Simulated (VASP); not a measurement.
Wanted: the native input for a VASP 6.6.1 run.

```
Task                   : single point
Functional             : LDA
Potentials or basis    : VASP PAW LDA potentials, release 64 (Si)
Cutoff                 : 520 eV
k mesh                 : 8 × 8 × 8
Occupations            : gaussian, width 0.15 eV
Spin                   : no spin polarisation
Dipole correction      : no
Further INCAR settings : ALGO = Normal; EDIFF = 1e-06; NBANDS = 26
```

The structure of Si lies in POSCAR:

```
Si
1.0
   -3.1851837070      3.1851837070      3.1851837070
    3.1851837070     -3.1851837070      3.1851837070
    3.1851837070      3.1851837070     -3.1851837070
Si
8
Direct
    0.2044837085      0.2044837085      0.2044837085
    0.5000000000      0.0000000000      0.2955162915
    0.2955162915      0.5000000000      0.0000000000
    0.0000000000      0.2955162915      0.5000000000
    0.7955162915      0.7955162915      0.7955162915
    0.5000000000      0.0000000000      0.7044837085
    0.7044837085      0.5000000000      0.0000000000
    0.0000000000      0.7044837085      0.5000000000
```

This cell differs from its parent crystal: strain -0.030 along x and y, -0.030 along z.

The input as run:

INCAR

```
PREC = Accurate
ENCUT = 520
EDIFF = 1E-6
ISMEAR = 0
SIGMA = 0.15
LREAL = False
LASPH = True
NELM = 80
ALGO = Normal
ISIF = 2
LWAVE = False
LCHARG = False
NBANDS = 26
```

KPOINTS

```
Automatic mesh
0
Gamma
  8 8 8
```

Potentials or basis: VASP PAW LDA potentials, release 64 (Si).

Launch:

```sh
$ cat potpaw_LDA.64/Si/POTCAR > POTCAR
$ mpirun -np 1 vasp_std > vasp.out
```

Results of the run:

- Pressure: 11.7 GPa
- Largest force: 0.472 eV/Å
- Band gap on the k mesh: zero (bands 16 and 17 overlap by 0.27 eV)

Caveat: the cell differs from its parent crystal (strain -0.030 along x and y, -0.030 along z); the cell stands under pressure; semilocal functionals underestimate gaps, and a narrow one can read as zero.

Run time: 57 s on 1 thread of Oxide Virtual Turin-like Processor, with other jobs on the host, peak memory 0.2 GiB.
